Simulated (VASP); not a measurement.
# Al4In (I4/m) in VASP: relaxation of cell and atoms with PBE

Aim: the relaxation of cell and atoms of Al4In with PBE.

All numbers are computed with VASP 6.6.1; they aren't measurements. Logs are shortened: lines on timing, memory, paths and dates and some standing lists are left out, and cuts for length are marked.

## Step 1: The cell of the first run

The structure is tetragonal, space group I4/m (No. 87). The conventional cell has a = 6.654 Å, b = 6.654 Å, c = 4.209 Å, α = 90.00°, β = 90.00°, γ = 90.00°. Within 3.8 Å of Al (site symmetry m) lie 9 Al at 2.87 to 3.05 Å and 3 In at 2.99 to 3.00 Å. Within 3.9 Å of In (site symmetry 4/m) lie 12 Al at 2.99 to 3.00 Å.

## Step 2: Relaxation of cell and atoms, PBE

Contents of INCAR:

```
ALGO = Normal
EDIFF = 1E-7
EDIFFG = -0.01
ENCUT = 500
GGA = PE
GGA_COMPAT = False
IBRION = 2
ISIF = 3
ISMEAR = -1
LASPH = True
LCHARG = False
LREAL = False
LWAVE = False
NELM = 120
NELMIN = 4
NSW = 100
PREC = Accurate
SIGMA = 0.1
```

Contents of KPOINTS:

```
k-points
0
Gamma
  10 10 10
```

Contents of POSCAR:

```
Al4In
1.0
   -3.3272358885      3.3272358885      2.1043455135
    3.3272358885     -3.3272358885      2.1043455135
    3.3272358885      3.3272358885     -2.1043455135
Al In
4 1
Direct
    0.4054084306      0.1934550872      0.5988635178
    0.5945915694      0.8065449128      0.4011364822
    0.8065449128      0.4054084306      0.2119533434
    0.1934550872      0.5945915694      0.7880466566
    0.0000000000      0.0000000000      0.0000000000
```

Potentials or basis: VASP PAW PBE potentials, release 64 (Al, In_d).

On the command line:

```sh
$ cat potpaw_PBE.64/Al/POTCAR potpaw_PBE.64/In_d/POTCAR > POTCAR
$ mpirun -np 1 vasp_std > vasp.out
```

OUTCAR:

```text
EDIFF = 1E-7
   EDIFFG = -0.01
   ENCUT = 500
   GGA = PE
   IBRION = 2
   ISIF = 3
   ISMEAR = -1
   LASPH = True
   LREAL = False
   NELM = 120
   NELMIN = 4
   NSW = 100
   PREC = Accurate

 ion  position               nearest neighbor table
   1  0.405  0.193  0.599-   2 2.87   4 2.92   3 2.92   4 2.92   3 2.92   5 2.99   5 3.00   5 3.00
                             4 3.02   3 3.02   2 3.05   2 3.05
   2  0.595  0.807  0.401-   1 2.87   3 2.92   4 2.92   4 2.92   3 2.92   5 2.99   5 3.00   5 3.00
                             3 3.02   4 3.02   1 3.05   1 3.05
   3  0.807  0.405  0.212-   4 2.87   2 2.92   1 2.92   1 2.92   2 2.92   5 2.99   5 3.00   5 3.00
                             2 3.02   1 3.02   4 3.05   4 3.05
   4  0.193  0.595  0.788-   3 2.87   1 2.92   1 2.92   2 2.92   2 2.92   5 2.99   5 3.00   5 3.00
                             1 3.02   2 3.02   3 3.05   3 3.05
   5  0.000  0.000  0.000-   1 2.99   3 2.99   4 2.99   2 2.99   4 3.00   3 3.00   1 3.00   2 3.00
                             3 3.00   4 3.00   2 3.00   1 3.00

  LATTYP: Found a body centered tetragonal cell.
 ALAT       =     6.6544717770
 C/A-ratio  =     0.6324605721

  Lattice vectors:

 A1 = (  -3.3272358885,   3.3272358885,   2.1043455135)
 A2 = (   3.3272358885,  -3.3272358885,   2.1043455135)
 A3 = (   3.3272358885,   3.3272358885,  -2.1043455135)

Analysis of symmetry for initial positions (statically):
=====================================================================
 Subroutine PRICEL returns:
 Original cell was already a primitive cell.

 Routine SETGRP: Setting up the symmetry group for a
 body centered tetragonal supercell.

 Subroutine GETGRP returns: Found  8 space group operations
 (whereof  8 operations were pure point group operations)
 out of a pool of 16 trial point group operations.

The static configuration has the point symmetry C_4h.

Analysis of symmetry for dynamics (positions and initial velocities):
=====================================================================
 Subroutine PRICEL returns:
 Original cell was already a primitive cell.

 Routine SETGRP: Setting up the symmetry group for a
 body centered tetragonal supercell.

 Subroutine GETGRP returns: Found  8 space group operations
 (whereof  8 operations were pure point group operations)
 out of a pool of 16 trial point group operations.

The dynamic configuration has the point symmetry C_4h.

 Subroutine INISYM returns: Found  8 space group operations
 (whereof  8 operations are pure point group operations),
[... 121 lines left out ...]
     AMIX     =   0.40;   BMIX     =  1.00
     AMIX_MAG =   1.60;   BMIX_MAG =  1.00
  volume/ion in A,a.u.               =      18.64       125.77
  Fermi-wavevector in a.u.,A,eV,Ry     =   1.055861  1.995288 15.168353  1.114843
  Thomas-Fermi vector in A             =   2.191075
   LORBIT       =      0    0 simple, 1 ext, 2 COOP (PROOUT), +10 PAW based schemes
   GGA     = PE    functional components
   LHFCALC =     F    Hartree Fock is set to
   AEXX    =    0.0000 exact exchange contribution
   IVDW    =     0    specifies the selected vdW correction
   LEPSILON=     F    determine dielectric tensor
   LRPA    =     F    only Hartree local field effects (RPA)
 conjugate gradient relaxation of ions
 non-spin polarized calculation
  energy-cutoff  :      500.00
  volume of cell :       93.18
 maximum number of plane-waves:      2391
 NGX is ok and might be reduce to    40

--------------------------------------- Ionic step        1  -------------------------------------------

 number of electron      25.0000007 magnetization

 Free energy of the ion-electron system (eV)
  ---------------------------------------------------
  ext. energy  EPLUGINS =         0.00000000
  ---------------------------------------------------
  free energy    TOTEN  =       -16.92251812 eV

  energy without entropy =      -16.84982885  energy(sigma->0) =      -16.88617349

------------------------ aborting loop because EDIFF is reached ----------------------------------------

  FORCE on cell =-STRESS in cart. coord.  units (eV):
  Direction    XX          YY          ZZ          XY          YZ          ZX
  --------------------------------------------------------------------------------------
  -------------------------------------------------------------------------------------
  Total        0.1042034      0.1042034      0.1902839      0.0000000      0.0000000      0.0000000
  in kB        1.7916305      1.7916305      3.2716622      0.0000002      0.0000000      0.0000000
  external PRESSURE =       2.2849744 kB  Pullay stress =       0.0000000 kB
[... 98 lines left out ...]
  FREE ENERGIE OF THE ION-ELECTRON SYSTEM (eV)
  ---------------------------------------------------
  free  energy   TOTEN  =       -16.9235900091 eV

  energy  without entropy=      -16.8506931629  energy(sigma->0) =      -16.88714159

[... ionic steps 4 to 14 ...]

--------------------------------------- Ionic step       15  -------------------------------------------

 number of electron      25.0000000 magnetization

------------------------ aborting loop because EDIFF is reached ----------------------------------------
[... 73 lines left out ...]
--------------------------------------- Ionic step       17  -------------------------------------------

 number of electron      24.9999999 magnetization

 Free energy of the ion-electron system (eV)
  ---------------------------------------------------
  ext. energy  EPLUGINS =         0.00000000
  ---------------------------------------------------
  free energy    TOTEN  =       -16.92662494 eV

  energy without entropy =      -16.85588400  energy(sigma->0) =      -16.89125447

 E-fermi :   7.7940     XC(G=0): -10.1861

 val. band max:        7.7896216722   @ k =  -0.4000   0.1000   0.0000
 cond. band min:       7.7993833970   @ k =   0.4000   0.2000   0.1000
 fundamental gap:      0.0097617248
 Fermi energy:         7.7940441406

 k-point     1 :       0.0000    0.0000    0.0000
  band No.  band energies     occupation
      1      -6.8679      2.00000
      2      -6.8502      2.00000
      3      -6.8404      2.00000
      4      -6.8404      2.00000
      5      -6.8267      2.00000
      6      -2.8977      2.00000
[... 433 lines left out ...]
      3      -6.8529      2.00000
      4      -6.8224      2.00000
      5      -6.7989      2.00000
      6      -0.4081      2.00000
[... 8 lines left out ...]
     15       9.5374      0.00000
     16      10.7267      0.00000

 [... further k-points ...]
[... 5 lines left out ...]
  --------------------------------------------------------------------------------------
  -------------------------------------------------------------------------------------
  Total       -0.0288248     -0.0288248     -0.0319305      0.0000000      0.0000000     -0.0000000
  in kB       -0.4926861     -0.4926861     -0.5457706      0.0000008      0.0000000     -0.0000000
  external PRESSURE =      -0.5103810 kB  Pullay stress =       0.0000000 kB
[... 20 lines left out ...]
  FREE ENERGIE OF THE ION-ELECTRON SYSTEM (eV)
  ---------------------------------------------------
  free  energy   TOTEN  =       -16.9266249388 eV

  energy  without entropy=      -16.8558840041  energy(sigma->0) =      -16.89125447

 reached required accuracy - stopping structural energy minimisation
```

CONTCAR:

```text
Al4In
   1.00000000000000
    -3.2934446472557890    3.2934446371409756    2.1604563330258229
     3.2934446472557890   -3.2934446371409756    2.1604563330258229
     3.2934446371409756    3.2934446472557890   -2.1604563330258229
  Al              In
     4     1
Direct
     0.4104199132858286    0.1943008726933957    0.6047207859792244
     0.5895800867141714    0.8056991273066045    0.3952792140207756
     0.8056991273066045    0.4104199132858286    0.2161190405924330
     0.1943008726933957    0.5895800867141714    0.7838809594075670
     0.0000000000000000    0.0000000000000000    1.0000000000000000

  0.00000000E+00  0.00000000E+00  0.00000000E+00
  0.00000000E+00  0.00000000E+00  0.00000000E+00
  0.00000000E+00  0.00000000E+00  0.00000000E+00
  0.00000000E+00  0.00000000E+00  0.00000000E+00
  0.00000000E+00  0.00000000E+00  0.00000000E+00
```

Run time: 57 min. Hardware: 1 thread of Oxide Virtual Turin-like, shared host; peak memory 0.37 GiB.

What came out:

* Free energy: -16.9266 eV
* Relaxed volume: 18.75 Å³/atom
* Relaxed cell: a = 5.134 Å, b = 5.134 Å, c = 5.134 Å, α = 100.20°, β = 100.20°, γ = 130.23°
* Space group after relaxing (to 0.1 Å): I4/m (No. 87)
* Energy gained by relaxing: 0.8 meV/atom
* Ionic steps: 17
* Pressure after relaxing: -0.1 GPa
* Largest force after relaxing: 0.005 eV/Å
* Band gap on the k mesh: zero (an odd number of electrons rules out a gap without spin polarisation)

Forces in eV/Å, atoms in the order of the input:
```
Al  -0.005  0.001  0.000
Al   0.005 -0.001  0.000
Al   0.001  0.005  0.000
Al  -0.001 -0.005  0.000
In   0.000  0.000  0.000
```

Step by step:
```tsv
step	energy change (eV)	largest force (eV/Å)	pressure (GPa)	volume (Å³)
1	0.0000	0.0585	0.23	93.18
2	-0.0009	0.0450	-0.01	93.54
3	-0.0011	0.0334	-0.22	93.89
4	-0.0017	0.0203	-0.13	93.77
5	-0.0018	0.0269	-0.05	93.66
6	-0.0021	0.0224	0.03	93.54
7	-0.0023	0.0144	0.17	93.32
8	-0.0025	0.0126	0.14	93.36
9	-0.0029	0.0116	0.06	93.48
10	-0.0032	0.0243	-0.10	93.72
11	-0.0034	0.0241	-0.08	93.70
12	-0.0038	0.0239	-0.01	93.62
13	-0.0036	0.0279	0.14	93.46
14	-0.0039	0.0244	0.03	93.58
15	-0.0039	0.0248	0.05	93.55
16	-0.0041	0.0131	-0.01	93.66
17	-0.0041	0.0054	-0.05	93.74
```

Final structure:
```
Al In
1.0
    -3.29344    3.29344    2.16046
     3.29344   -3.29344    2.16046
     3.29344    3.29344   -2.16046
Al In
4 1
Direct
  0.41042 0.19430 0.60472
  0.58958 0.80570 0.39528
  0.80570 0.41042 0.21612
  0.19430 0.58958 0.78388
  0.00000 0.00000 0.00000
```

Levels at points of the mesh, in eV from the Fermi level:
| k point | band 9 | band 10 | band 11 | band 12 | band 13 | band 14 | band 15 | band 16 |
| --- | --- | --- | --- | --- | --- | --- | --- | --- |
| (0.00, 0.00, 0.00) | -3.80 | -3.26 | -0.31 | 0.39 | 0.65 | 0.65 | 0.88 | 1.06 |
| (0.50, 0.00, 0.00) | -4.45 | -4.21 | -3.95 | -1.01 | -0.90 | 2.20 | 2.27 | 2.30 |
| (0.50, 0.50, 0.00) | -2.15 | -1.91 | -1.41 | -1.34 | -1.34 | -0.69 | -0.20 | 4.31 |
| (0.50, 0.50, 0.50) | -7.02 | -3.11 | -2.07 | 3.36 | 3.53 | 3.76 | 3.76 | 4.15 |

Caveat: spin-orbit coupling is left out, which moves the levels of the heavy elements.
